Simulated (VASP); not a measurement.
# SrC2 (I4/mmm) in VASP: notebook, part 2 of 3

VASP 6.6.1.

### Step 3. Single point, LDA (16.23 Å³/atom)

This run uses another cell than the first one, of 16.23 Å³/atom.

INCAR reads:

```
SYSTEM = SrC2
PREC = Accurate
ENCUT = 520
EDIFF = 1E-7
ISMEAR = -1
SIGMA = 0.05
LREAL = .False.
LASPH = .True.
NELM = 60
ALGO = Normal
ISIF = 2
LWAVE = .False.
LCHARG = .False.
NBANDS = 16
```

KPOINTS reads:

```
regular mesh
0
Gamma
  12 12 12
  0 0 0
```

POSCAR reads:

```
SrC2
1.0
   -1.9277225513      1.9277225513      3.2746416983
    1.9277225513     -1.9277225513      3.2746416983
    1.9277225513      1.9277225513     -3.2746416983
Sr C
1 2
Direct
    0.0000000000      0.0000000000      0.0000000000
    0.4047611118      0.4047611118      0.0000000000
    0.5952388882      0.5952388882      0.0000000000
```

Potentials or basis: VASP PAW LDA potentials, release 64 (Sr_sv, C).

The run is started by

```
$ cat potpaw_LDA.64/Sr_sv/POTCAR potpaw_LDA.64/C/POTCAR > POTCAR
$ mpirun -np 1 vasp_std > vasp.out
```

OUTCAR:

```text
SYSTEM = SrC2
   PREC = Accurate
   ENCUT = 520
   EDIFF = 1E-7
   ISMEAR = -1
   LREAL = .False.
   LASPH = .True.
   NELM = 60
   ISIF = 2

 ion  position               nearest neighbor table
   1  0.000  0.000  0.000-   2 2.65   3 2.65   3 2.80   2 2.80   3 2.80   3 2.80   3 2.80   2 2.80
                             2 2.80   2 2.80
   2  0.405  0.405  0.000-   3 1.25   1 2.65   1 2.80   1 2.80   1 2.80   1 2.80
   3  0.595  0.595  0.000-   2 1.25   1 2.65   1 2.80   1 2.80   1 2.80   1 2.80

  LATTYP: Found a body centered tetragonal cell.
 ALAT       =     3.8554451026
 C/A-ratio  =     1.6987100639

  Lattice vectors:

 A1 = (  -1.9277225513,   1.9277225513,   3.2746416983)
 A2 = (   1.9277225513,  -1.9277225513,   3.2746416983)
 A3 = (   1.9277225513,   1.9277225513,  -3.2746416983)

Analysis of symmetry for initial positions (statically):
=====================================================================
 Subroutine PRICEL returns:
 Original cell was already a primitive cell.

 Routine SETGRP: Setting up the symmetry group for a
 body centered tetragonal supercell.

 Subroutine GETGRP returns: Found 16 space group operations
 (whereof 16 operations were pure point group operations)
 out of a pool of 16 trial point group operations.

The static configuration has the point symmetry D_4h.

Analysis of symmetry for dynamics (positions and initial velocities):
=====================================================================
 Subroutine PRICEL returns:
 Original cell was already a primitive cell.

 Routine SETGRP: Setting up the symmetry group for a
 body centered tetragonal supercell.

 Subroutine GETGRP returns: Found 16 space group operations
 (whereof 16 operations were pure point group operations)
 out of a pool of 16 trial point group operations.

The dynamic configuration has the point symmetry D_4h.

 Subroutine INISYM returns: Found 16 space group operations
 (whereof 16 operations are pure point group operations),
 and found     1 'primitive' translations

----------------------------------------------------------------------------------------

                                     Primitive cell

  volume of cell :      48.6758

  direct lattice vectors                    reciprocal lattice vectors
    -1.927722551  1.927722551  3.274641698     0.000000000  0.259373425  0.152688461
     1.927722551 -1.927722551  3.274641698     0.259373425  0.000000000  0.152688461
     1.927722551  1.927722551 -3.274641698     0.259373425  0.259373425  0.000000000

  length of vectors
     4.260927918  4.260927918  4.260927918     0.300978968  0.300978968  0.366809415

  position of ions in fractional coordinates (direct lattice)
     0.000000000  0.000000000  0.000000000
     0.404761112  0.404761112  0.000000000
     0.595238888  0.595238888  0.000000000

  ion indices of the primitive-cell ions
   primitive index   ion index
                 1           1
                 2           2
                 3           3

----------------------------------------------------------------------------------------

 KPOINTS: regular mesh

Automatic generation of k-mesh.
 Grid dimensions read from file:
 generate k-points for:   12   12   12

 Generating k-lattice:

  Cartesian coordinates                     Fractional coordinates (reciprocal lattice)
     0.000000000  0.021614452  0.012724038     0.083333333 -0.000000000  0.000000000
     0.021614452  0.000000000  0.012724038    -0.000000000  0.083333333  0.000000000
     0.021614452  0.021614452  0.000000000     0.000000000  0.000000000  0.083333333

  Length of vectors
     0.025081581  0.025081581  0.030567451

  Shift w.r.t. Gamma in fractional coordinates (k-lattice)
     0.000000000  0.000000000  0.000000000

 Subroutine IBZKPT returns following result:
 ===========================================

 Found    163 irreducible k-points:

 Following reciprocal coordinates:
            Coordinates               Weight
  0.000000  0.000000  0.000000      1.000000
  0.083333 -0.000000  0.000000      8.000000
  0.166667  0.000000  0.000000      8.000000
  0.250000  0.000000 -0.000000      8.000000
  0.333333 -0.000000  0.000000      8.000000
  0.416667  0.000000  0.000000      8.000000
[... 16 lines left out ...]
  0.500000  0.166667  0.000000     16.000000
 -0.416667  0.166667  0.000000     16.000000
 [... further k-points ...]
   k-points           NKPTS =    163   k-points in BZ     NKDIM =    163   number of bands    NBANDS=     16
   number of dos      NEDOS =    301   number of ions     NIONS =      3
   total plane-waves  NPLWV =  32768
   dimension x,y,z NGX =    32 NGY =   32 NGZ =   32
   dimension x,y,z NGXF=    64 NGYF=   64 NGZF=   64
   ions per type =               1   2
   NGX,Y,Z   is equivalent  to a cutoff of  12.49, 12.49, 12.49 a.u.
   NGXF,Y,Z  is equivalent  to a cutoff of  24.97, 24.97, 24.97 a.u.
 SYSTEM =  SrC2
   PREC   = accura    normal or accurate (medium, high low for compatibility)
   ISTART =      0    job   : 0-new  1-cont  2-samecut
   ICHARG =      2    charge: 1-file 2-atom 10-const
   ISPIN  =      1    spin polarized calculation?
   LNONCOLLINEAR =      F non collinear calculations
   LSORBIT =      F    spin-orbit coupling
   LASPH  =      T    aspherical Exc in radial PAW
   ENCUT  =  520.0 eV  38.22 Ry    6.18 a.u.   7.92  7.92  7.92*2*pi/ulx,y,z
   NELM   =     60;   NELMIN=  2; NELMDL= -5     # of ELM steps
   EDIFF  = 0.1E-06   stopping-criterion for ELM
   LREAL  =      F    real-space projection
   EDIFFG = 0.1E-05   stopping-criterion for IOM
   NSW    =      0    number of steps for IOM
   IBRION =     -1    ionic relax: 0-MD 1-quasi-New 2-CG
   NFREE  =      0    steps in history (QN), initial steepest desc. (CG)
   ISIF   =      2    stress and relaxation
   ISYM   =      2    0-nonsym 1-usesym 2-fastsym
   POTIM  = 0.5000    time-step for ionic-motion
   TEBEG  =    0.0;   TEEND  =   0.0 temperature during run
   PSTRESS=    0.0 pullay stress
   NELECT =      18.0000    total number of electrons
   NUPDOWN=      -1.0000    fix difference up-down
   EMIN   =  10.00;   EMAX   =-10.00  energy-range for DOS
   EFERMI =   0.00;   METHOD = LEGACY
   ISMEAR =    -1;   SIGMA  =   0.05  broadening in eV -4-tet -1-fermi 0-gaus
   EFERMI_NEDOS =   21; number of points for ismear=-14 and -15
   IALGO  =     38    algorithm
   IMIX   =      4    mixing-type and parameters
     AMIX     =   0.40;   BMIX     =  1.00
     AMIX_MAG =   1.60;   BMIX_MAG =  1.00
  volume/ion in A,a.u.               =      16.23       109.49
  Fermi-wavevector in a.u.,A,eV,Ry     =   1.175064  2.220548 18.786578  1.380775
  Thomas-Fermi vector in A             =   2.311450
   LORBIT       =      0    0 simple, 1 ext, 2 COOP (PROOUT), +10 PAW based schemes
   GGA     = CA    functional components
   LHFCALC =     F    Hartree Fock is set to
   AEXX    =    0.0000 exact exchange contribution
   IVDW    =     0    specifies the selected vdW correction
   LEPSILON=     F    determine dielectric tensor
   LRPA    =     F    only Hartree local field effects (RPA)
 non-spin polarized calculation
  energy-cutoff  :      520.00
  volume of cell :       48.68
 maximum number of plane-waves:      1333
   NGX = 15   NGY = 15   NGZ = 15

 number of electron      18.0000000 magnetization

 Free energy of the ion-electron system (eV)
  ---------------------------------------------------
  ext. energy  EPLUGINS =         0.00000000
  ---------------------------------------------------
  free energy    TOTEN  =       -21.68284095 eV

  energy without entropy =      -21.68283920  energy(sigma->0) =      -21.68284008

 E-fermi :   1.9286     XC(G=0): -10.0618

 val. band max:        1.4112145109   @ k =  -0.3333  -0.4167   0.3333
 cond. band min:       2.3080605350   @ k =   0.5000   0.5000   0.0000
 fundamental gap:      0.8968460241
 Fermi energy:         1.9286219325

 k-point     1 :       0.0000    0.0000    0.0000
  band No.  band energies     occupation
      1     -31.0951      2.00000
      2     -13.2036      2.00000
      3     -13.2036      2.00000
      4     -13.0967      2.00000
      5     -11.2881      2.00000
      6      -1.2247      2.00000
[... 433 lines left out ...]
      3     -13.2764      2.00000
      4     -13.1949      2.00000
      5     -10.4572      2.00000
      6      -2.2063      2.00000
[... 8 lines left out ...]
     15      11.3628      0.00000
     16      11.5040      0.00000

 [... further k-points ...]

------------------------ aborting loop because EDIFF is reached ----------------------------------------

  FORCE on cell =-STRESS in cart. coord.  units (eV):
  Direction    XX          YY          ZZ          XY          YZ          ZX
  --------------------------------------------------------------------------------------
  -------------------------------------------------------------------------------------
  Total        2.0226911      2.0226911      2.1890403      0.0000000     -0.0000000      0.0000000
  in kB       66.5774747     66.5774747     72.0529081      0.0000000     -0.0000000      0.0000000
  external PRESSURE =      68.4026192 kB  Pullay stress =       0.0000000 kB

 VOLUME and BASIS-vectors are now :
 -----------------------------------------------------------------------------
  energy-cutoff  :      520.00
  volume of cell :       48.68
      direct lattice vectors                 reciprocal lattice vectors
    -1.927722551  1.927722551  3.274641698     0.000000000  0.259373425  0.152688461
     1.927722551 -1.927722551  3.274641698     0.259373425  0.000000000  0.152688461
     1.927722551  1.927722551 -3.274641698     0.259373425  0.259373425  0.000000000

 POSITION                                       TOTAL-FORCE (eV/Angst)
 -----------------------------------------------------------------------------------
      0.00000      0.00000      0.00000         0.000000      0.000000      0.000000
      0.00000      0.00000      2.65090         0.000000      0.000000     -0.096375
      0.00000      0.00000      3.89839        -0.000000     -0.000000      0.096375
 -----------------------------------------------------------------------------------
    total drift:                                0.000000      0.000000      0.000000

  FREE ENERGIE OF THE ION-ELECTRON SYSTEM (eV)
  ---------------------------------------------------
  free  energy   TOTEN  =       -21.6828409489 eV

  energy  without entropy=      -21.6828392035  energy(sigma->0) =      -21.68284008
```

OSZICAR:

```text
N       E                     dE             d eps       ncg     rms          rms(c)
DAV:   1     0.616568975942E+02    0.61657E+02   -0.90363E+03  5224   0.106E+03
DAV:   2    -0.212464308448E+02   -0.82903E+02   -0.78245E+02  6976   0.211E+02
DAV:   3    -0.247553633133E+02   -0.35089E+01   -0.34985E+01  7760   0.388E+01
DAV:   4    -0.248330427393E+02   -0.77679E-01   -0.77667E-01  7104   0.522E+00
DAV:   5    -0.248341608316E+02   -0.11181E-02   -0.11181E-02  7424   0.530E-01    0.190E+01
DAV:   6    -0.219327810809E+02    0.29014E+01   -0.52241E+00  5984   0.135E+01    0.162E+01
DAV:   7    -0.216930047023E+02    0.23978E+00   -0.17187E+00  7008   0.788E+00    0.896E+00
DAV:   8    -0.216938311250E+02   -0.82642E-03   -0.27265E-01  6216   0.312E+00    0.836E-01
DAV:   9    -0.216828546707E+02    0.10976E-01   -0.57102E-02  6248   0.135E+00    0.391E-01
DAV:  10    -0.216828708188E+02   -0.16148E-04   -0.36649E-03  6816   0.367E-01    0.161E-01
DAV:  11    -0.216828459717E+02    0.24847E-04   -0.17487E-04  7152   0.903E-02    0.550E-02
DAV:  12    -0.216828406041E+02    0.53677E-05   -0.25785E-05  8120   0.322E-02    0.170E-02
DAV:  13    -0.216828409174E+02   -0.31330E-06   -0.15398E-06  6816   0.938E-03    0.582E-03
DAV:  14    -0.216828409489E+02   -0.31548E-07   -0.80305E-07  7208   0.544E-03
   1 F= -.21682841E+02 E0= -.21682840E+02  d E =-.174547E-05
```

stdout:

```text
POSCAR found type information on POSCAR SrC
 POSCAR found :  2 types and       3 ions
 scaLAPACK will be used
 LDA part: xc-table for (Slater(with rela. corr.)+CA(PZ))
 , standard interpolation
 POSCAR, INCAR and KPOINTS ok, starting setup
 FFT: planning ... GRIDC
 FFT: planning ... GRID_SOFT
 FFT: planning ... GRID
 WAVECAR not read
 entering main loop
```

Run time: 54 s. Hardware: 1 thread of Intel Xeon Platinum 8488C (Sapphire Rapids), shared host; peak memory 0.25 GiB.

What came out:

* Free energy: -21.6828 eV
* Pressure: 6.8 GPa
* Largest force: 0.096 eV/Å
* Band gap on the k mesh: 0.90 eV (least direct gap 1.90 eV)

Forces in eV/Å, atoms in the order of the input:
```
Sr   0.000  0.000  0.000
C    0.000  0.000 -0.096
C    0.000  0.000  0.096
```

Caveat: the cell stands under pressure. A k mesh can miss the band edges.

### Step 4. Single point, LDA (16.23 Å³/atom)

This run uses another cell than the first one, of 16.23 Å³/atom.

INCAR reads:

```
PREC     = Accurate       # precision mode
ENCUT    = 520            # plane-wave cutoff, eV
EDIFF    = 1E-7           # SCF threshold, eV
ISMEAR   = -1             # smearing method
SIGMA    = 0.05           # smearing width, eV
LREAL    = False          # projectors in reciprocal space
LASPH    = True           # aspherical terms in the spheres
NELM     = 100            # most SCF steps
ALGO     = Normal         # electronic algorithm
ISIF     = 2              # what is computed and relaxed
LWAVE    = False          # write WAVECAR
LCHARG   = False          # write CHGCAR
NBANDS   = 16             # bands
```

KPOINTS reads:

```
Automatic mesh
0
Gamma
  12 12 12
```

POSCAR is that of step 3.

Potentials or basis: VASP PAW LDA potentials, release 64 (Sr_sv, C).

The run is started by

```
$ cat potpaw_LDA.64/Sr_sv/POTCAR potpaw_LDA.64/C/POTCAR > POTCAR
$ mpirun -np 1 vasp_std > vasp.out
```

OUTCAR:

```text
PREC = Accurate
   ENCUT = 520
   EDIFF = 1E-7
   ISMEAR = -1
   LREAL = False
   LASPH = True
   NELM = 100
   ISIF = 2

 ion  position               nearest neighbor table
   1  0.000  0.000  0.000-   2 2.65   3 2.65   3 2.80   2 2.80   3 2.80   3 2.80   3 2.80   2 2.80
                             2 2.80   2 2.80
   2  0.405  0.405  0.000-   3 1.25   1 2.65   1 2.80   1 2.80   1 2.80   1 2.80
   3  0.595  0.595  0.000-   2 1.25   1 2.65   1 2.80   1 2.80   1 2.80   1 2.80

  LATTYP: Found a body centered tetragonal cell.
 ALAT       =     3.8554451026
 C/A-ratio  =     1.6987100639

  Lattice vectors:

 A1 = (  -1.9277225513,   1.9277225513,   3.2746416983)
 A2 = (   1.9277225513,  -1.9277225513,   3.2746416983)
 A3 = (   1.9277225513,   1.9277225513,  -3.2746416983)

Analysis of symmetry for initial positions (statically):
=====================================================================
 Subroutine PRICEL returns:
 Original cell was already a primitive cell.

 Routine SETGRP: Setting up the symmetry group for a
 body centered tetragonal supercell.

 Subroutine GETGRP returns: Found 16 space group operations
[... 168 lines left out ...]
 val. band max:        1.4112145109   @ k =  -0.3333  -0.4167   0.3333
 cond. band min:       2.3080605350   @ k =   0.5000   0.5000   0.0000
 fundamental gap:      0.8968460241
 Fermi energy:         1.9286219325

 k-point     1 :       0.0000    0.0000    0.0000
  band No.  band energies     occupation
      1     -31.0951      2.00000
      2     -13.2036      2.00000
      3     -13.2036      2.00000
      4     -13.0967      2.00000
      5     -11.2881      2.00000
      6      -1.2247      2.00000
[... 433 lines left out ...]
      3     -13.2764      2.00000
      4     -13.1949      2.00000
      5     -10.4572      2.00000
      6      -2.2063      2.00000
[... 8 lines left out ...]
     15      11.3628      0.00000
     16      11.5040      0.00000

 [... further k-points ...]

------------------------ aborting loop because EDIFF is reached ----------------------------------------

  FORCE on cell =-STRESS in cart. coord.  units (eV):
  Direction    XX          YY          ZZ          XY          YZ          ZX
  --------------------------------------------------------------------------------------
  -------------------------------------------------------------------------------------
  Total        2.0226911      2.0226911      2.1890403      0.0000000     -0.0000000      0.0000000
  in kB       66.5774747     66.5774747     72.0529081      0.0000000     -0.0000000      0.0000000
  external PRESSURE =      68.4026192 kB  Pullay stress =       0.0000000 kB

 VOLUME and BASIS-vectors are now :
 -----------------------------------------------------------------------------
  energy-cutoff  :      520.00
  volume of cell :       48.68
      direct lattice vectors                 reciprocal lattice vectors
    -1.927722551  1.927722551  3.274641698     0.000000000  0.259373425  0.152688461
     1.927722551 -1.927722551  3.274641698     0.259373425  0.000000000  0.152688461
     1.927722551  1.927722551 -3.274641698     0.259373425  0.259373425  0.000000000

 POSITION                                       TOTAL-FORCE (eV/Angst)
 -----------------------------------------------------------------------------------
      0.00000      0.00000      0.00000         0.000000      0.000000      0.000000
      0.00000      0.00000      2.65090         0.000000      0.000000     -0.096375
      0.00000      0.00000      3.89839        -0.000000     -0.000000      0.096375
 -----------------------------------------------------------------------------------
    total drift:                                0.000000      0.000000      0.000000

  FREE ENERGIE OF THE ION-ELECTRON SYSTEM (eV)
  ---------------------------------------------------
  free  energy   TOTEN  =       -21.6828409489 eV

  energy  without entropy=      -21.6828392035  energy(sigma->0) =      -21.68284008
```

OSZICAR:

```text
N       E                     dE             d eps       ncg     rms          rms(c)
DAV:   1     0.616568975942E+02    0.61657E+02   -0.90363E+03  5224   0.106E+03
DAV:   2    -0.212464308448E+02   -0.82903E+02   -0.78245E+02  6976   0.211E+02
DAV:   3    -0.247553633133E+02   -0.35089E+01   -0.34985E+01  7760   0.388E+01
DAV:   4    -0.248330427393E+02   -0.77679E-01   -0.77667E-01  7104   0.522E+00
DAV:   5    -0.248341608316E+02   -0.11181E-02   -0.11181E-02  7424   0.530E-01    0.190E+01
DAV:   6    -0.219327810809E+02    0.29014E+01   -0.52241E+00  5984   0.135E+01    0.162E+01
DAV:   7    -0.216930047023E+02    0.23978E+00   -0.17187E+00  7008   0.788E+00    0.896E+00
DAV:   8    -0.216938311250E+02   -0.82642E-03   -0.27265E-01  6216   0.312E+00    0.836E-01
DAV:   9    -0.216828546707E+02    0.10976E-01   -0.57102E-02  6248   0.135E+00    0.391E-01
DAV:  10    -0.216828708188E+02   -0.16148E-04   -0.36649E-03  6816   0.367E-01    0.161E-01
DAV:  11    -0.216828459717E+02    0.24847E-04   -0.17487E-04  7152   0.903E-02    0.550E-02
DAV:  12    -0.216828406041E+02    0.53677E-05   -0.25785E-05  8120   0.322E-02    0.170E-02
DAV:  13    -0.216828409174E+02   -0.31330E-06   -0.15398E-06  6816   0.938E-03    0.582E-03
DAV:  14    -0.216828409489E+02   -0.31548E-07   -0.80305E-07  7208   0.544E-03
   1 F= -.21682841E+02 E0= -.21682840E+02  d E =-.174547E-05
```

Run time: 57 s. Hardware: 1 thread of Intel Xeon Platinum 8488C (Sapphire Rapids), shared host; peak memory 0.25 GiB.

Results:

```yaml
Free_energy: -21.6828 eV
Pressure: 6.8 GPa
Largest_force: 0.096 eV/Å
Band_gap_on_the_k_mesh: 0.90 eV (least direct gap 1.90 eV)
```

Forces in eV/Å, atoms in the order of the input:
```
Sr   0.000  0.000  0.000
C    0.000  0.000 -0.096
C    0.000  0.000  0.096
```

Caveat: the cell stands under pressure. A k mesh can miss the band edges.

(Part 2 of 3 ends here.)

The gap in the log of VASP goes by the Fermi energy; the results here count the filled bands.